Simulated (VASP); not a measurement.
Here is a VASP 6.6.1 calculation.

INCAR

```
SYSTEM = Ga
PREC = Accurate
ENCUT = 500
EDIFF = 1E-7
ISMEAR = -1
SIGMA = 0.1
LREAL = .False.
LASPH = .True.
NELM = 120
ALGO = Normal
ISIF = 3
LWAVE = .False.
LCHARG = .False.
GGA = CA
IBRION = 2
NSW = 80
EDIFFG = -0.01
GGA_COMPAT = .False.
NELMIN = 4
```

File KPOINTS:

```
Automatic mesh
0
Gamma
  11 11 11
  0 0 0
```

POSCAR

```
Ga
1.0
    2.7660252371      0.0000000000      0.0000000000
    0.0000000000      2.7660252371      0.0000000000
    0.0000000000      0.0000000000      2.7660252371
Ga
1
Direct
    0.0000000000      0.0000000000      0.0000000000
```

Potentials or basis: VASP PAW LDA potentials, release 64 (Ga_d).

The run is started by

```sh
$ cat potpaw_LDA.64/Ga_d/POTCAR > POTCAR
$ mpirun -np 1 vasp_std > vasp.out
```

Question: What does it give for the space group after relaxing (to 0.1 Å)?

Answer: Pm-3m (No. 221).

Question: Estimate the relaxed volume.

Answer: 18.15 Å³/atom.

Final structure:
```cif
data_structure
_symmetry_space_group_name_H-M 'P 1'
_symmetry_Int_Tables_number 1
_cell_length_a 2.6278
_cell_length_b 2.6278
_cell_length_c 2.6278
_cell_angle_alpha 90.000
_cell_angle_beta 90.000
_cell_angle_gamma 90.000
_cell_volume 18.15
loop_
_atom_site_label
_atom_site_type_symbol
_atom_site_fract_x
_atom_site_fract_y
_atom_site_fract_z
_atom_site_occupancy
Ga1 Ga 0.00000 0.00000 0.00000 1
```

The LDA cell relaxation behind this needed 87 s of wall time on one MPI rank of Intel Xeon (Emerald Rapids). The host was shared with other jobs, which can slow a run.
